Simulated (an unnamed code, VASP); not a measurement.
One calculation of H3C2N, two programs

```
C N H
1.0
    12.00000    0.00000    0.00000
     0.00000   12.50000    0.00000
     0.00000    0.00000   14.00000
C N H
2 1 3
Cartesian
  5.7425 6.2500 5.5184
  5.7425 6.2500 8.1109
  5.7425 6.2500 6.6946
  6.7741 6.2500 8.4854
  5.2267 7.1434 8.4854
  5.2267 5.3566 8.4854
```

Alike in both runs: task single point; functional PBE; k mesh 1 × 1 × 1; no spin polarisation.

```csv
,VASP,unnamed code
version,VASP 6.6.1,unnamed code
potentials or method,"VASP PAW PBE potentials, release 64 (C, N, H)","scalar-relativistic, plane waves, PAW"
plane-wave cutoff (eV),520,420
occupations,"gaussian, width 0.01 eV",fixed
valence electrons in the cell,16,16
```

The unnamed code gave:

```
gap on the k mesh at the Fermi level (eV) : 6.18
rms of the force components (eV/Å)        : 0.003
```

**Question.** Estimate VASP's values.

**Answer.** gap on the k mesh at the Fermi level (eV): 6.16; rms of the force components (eV/Å): 0.104.

How long it took:

|  | VASP | unnamed code |
| --- | --- | --- |
| wall time | not given | 1.4 s |
| run on | 1 core | 8 threads |
| processor | AMD EPYC (Zen 3) | Intel Xeon 6975P-C (Granite Rapids) |
| launch command | `mpirun -np 1 vasp_gam > vasp.out` | `dft run input.yaml --threads 8 --pin off --max-ram 16384MiB --backend cpu --events-out ev --progress --plain --runs-dir out` |

Each run was timed once on a shared host, so it is rough. A run may also have computed things that aren't shown. The unnamed code was a development build. These times show the scale of the cost.
